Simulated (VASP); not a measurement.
BP (v_hb.b), 8 atoms in the cell. The cell holds a slab with vacuum, 8 atoms: a = 6.411 Å, b = 6.411 Å, c = 21.160 Å, α = 90.00°, β = 90.00°, γ = 120.00°. 

| Property | Result |
| --- | --- |
| Program | VASP 6.6.1 |
| Task | single point |
| Functional | PBE |
| Dispersion | D3(BJ) |
| Potentials or basis | VASP PAW PBE potentials, release 64 (B, P) |
| Cutoff | 420 eV |
| k mesh | 6 × 6 × 1 |
| Occupations | gaussian, width 0.04 eV |
| Spin | no spin polarisation |
| Dipole correction | yes |
| Further INCAR settings | ALGO = Normal; EDIFF = 1e-06; NBANDS = 26; NELMDL = -8 |

Potentials or basis: VASP PAW PBE potentials, release 64 (B, P).

Run with:

```sh
$ cat potpaw_PBE.64/B/POTCAR potpaw_PBE.64/P/POTCAR > POTCAR
$ mpirun -np 1 vasp_std > vasp.out
```

Hardware: 1 thread of AMD EPYC 7R13 Processor (Zen 3), on a shared host.

Problem. Estimate the wall time of this run.

Solution. It took 10 min on 1 thread of AMD EPYC 7R13 Processor (Zen 3) (shared host), peak memory 0.74 GiB. Counts: scf iterations 26, k points 20.
